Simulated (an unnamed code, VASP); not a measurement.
## Two plane-wave programs on CdTe

POSCAR

```
CdTe
1.0
    0.0000000000      3.2342920700      3.2342920700
    3.2342920700      0.0000000000      3.2342920700
    3.2342920700      3.2342920700      0.0000000000
Cd Te
1 1
Direct
    0.0000000000      0.0000000000      0.0000000000
    0.2500000000      0.2500000000      0.2500000000
```

File INCAR.step1:

```
SYSTEM = CdTe
PREC = Accurate
ENCUT = 520
ISMEAR = -1
SIGMA = 0.02
LREAL = .FALSE.
LASPH = .TRUE.
NELM = 80
GGA = PE
ALGO = Normal
EDIFF = 1E-4
LWAVE = .TRUE.
LCHARG = .FALSE.
```

INCAR.step2

```
SYSTEM = CdTe
PREC = Accurate
ENCUT = 520
EDIFF = 1E-7
ISMEAR = -1
SIGMA = 0.02
LREAL = .FALSE.
LASPH = .TRUE.
NELM = 80
ALGO = Normal
ISIF = 2
LWAVE = .FALSE.
LCHARG = .FALSE.
METAGGA = R2SCAN
LMIXTAU = .TRUE.
IBRION = 2
NSW = 50
EDIFFG = -0.01
ISTART = 1
```

The input KPOINTS:

```
Automatic mesh
0
G
  8 8 8
  0 0 0
```

Input for the unnamed code:

```yaml
crystal:
  lattice:
    - [0.0, 3.23429207, 3.23429207]
    - [3.23429207, 0.0, 3.23429207]
    - [3.23429207, 3.23429207, 0.0]
  atoms:
    - { symbol: Cd, position: [0.0, 0.0, 0.0] }
    - { symbol: Te, position: [0.25, 0.25, 0.25] }
  symmetry: { tolerance: 0.0003 }
hamiltonian:
  xc: r2scan
  pseudopotentials: { kind: paw, paw: { folder: soft_1 } }
basis:
  ecutwfc: 500
magnetization:
  spin_polarized: false
scf:
  occupations: { method: fermi_dirac, width: 0.02 }
kpoints:
  mp_grid: { grid: [8, 8, 8], shift: [0, 0, 0] }
  band_path:
    path:
      - [0.0, 0.0, 0.0]
      - [-0.5, -0.5, 0.0]
      - [-0.375, -0.375, 0.25]
      - [-0.375, 0.0, 0.375]
      - [0.0, 0.0, 0.0]
      - [0.0, 0.0, 0.5]
      - [-0.5, -0.25, 0.25]
      - [-0.5, -0.5, 0.0]
    npoints: 10
output:
  forces: true
  stress: true
  eigenvalues: true
  write_potential: true
  elf: true
  volumetric_format: npy
  dos: { e_range: [-12, 8], de: 0.05 }
relax:
  max_steps: 30
```

Alike in both runs: task relaxation of the atoms; functional r2SCAN; k mesh 8 × 8 × 8; occupations fermi-dirac, width 0.02 eV; no spin polarisation.

|  | VASP | unnamed code |
| --- | --- | --- |
| version | VASP 6.6.1 | unnamed code |
| potentials or method | VASP PAW PBE potentials, release 64 (Cd, Te) | PAW plane waves |
| plane-wave cutoff (eV) | 520 | 500 |
| valence electrons in the cell | 18 | 36 |

```tsv
	VASP	unnamed code	unnamed code less VASP
gap on the k mesh at the Fermi level, each at its own relaxed structure (eV)	1.29	1.29	+0.001
```

VASP's potentials were made for PBE, not for r2SCAN. VASP's potentials hold 18 valence electrons a cell and the unnamed code's 36, so a difference there can come from the potentials and not from the codes. The unnamed code's warnings: stress scf threshold loose.

Neither program's run includes spin-orbit coupling. Noted on VASP's run: the relaxation stopped at its first step, so nothing moved.

Run times:

|  | unnamed code | VASP |
| --- | --- | --- |
| wall time | 7.8 s | not given |
| run on | 2 threads | 1 core |
| processor | AMD EPYC 9R14 (Zen 4) | Intel Xeon Platinum 8488C (Sapphire Rapids) |
| launch command | `dft run input.yaml --threads 2 --pin off --max-ram 5632MiB --backend cpu --events-out ev --progress --plain --runs-dir out` | `mpirun -np 1 vasp_std > vasp.out` |

Each run was timed once on a host shared with other jobs, which can slow it. The unnamed code's time covers its whole relaxation. The unnamed code was a development build. These times show the scale of the cost.
